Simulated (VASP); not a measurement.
LiBr:

```xyz
2
Lattice="0.0000 2.7506 2.7506 2.7506 0.0000 2.7506 2.7506 2.7506 0.0000" Properties=species:S:1:pos:R:3 pbc="T T T"
Li    0.0000    0.0000    0.0000
Br    2.7506    2.7506    2.7506
```

```yaml
Program: VASP 6.6.1
Task: relaxation of cell and atoms
Functional: PBEsol
Potentials_or_basis: VASP PAW PBE potentials, release 64 (Li_sv, Br)
Cutoff: 750 eV
k_mesh: 5 × 5 × 5
Occupations: methfessel-paxton, width 0.01 eV
Spin: no spin polarisation
```

At the start: pressure -1.3 GPa; volume 20.81 Å³/atom.

Task: Where does the relaxation end?

Result: Over 3 steps the energy falls by 4.1 meV/atom and the volume is 19.84 Å³/atom (-4.7 %); space group Fm-3m (No. 225, to 0.1 Å) before and after.

Step by step:
```tsv
step	energy change (eV)	largest force (eV/Å)	pressure (GPa)	volume (Å³)
1	0.0000	0.0000	-1.28	41.62
2	-0.0061	0.0000	-0.68	40.63
3	-0.0083	0.0000	-0.03	39.68
```

Final structure:
```
Li Br
1.0
     0.00000    2.70712    2.70712
     2.70712    0.00000    2.70712
     2.70712    2.70712    0.00000
Li Br
1 1
Direct
  0.00000 0.00000 0.00000
  0.50000 0.50000 0.50000
```

Caveat: the PAW data sets were made with another functional, which shifts forces and pressure a little.

Cost: the PBEsol cell relaxation behind this (2 atoms in its input) took 19 s on one MPI rank of AMD EPYC 7R13 (Zen 3). Launch command: `mpirun -np 1 vasp_std > vasp.out`. The host was shared with other jobs.
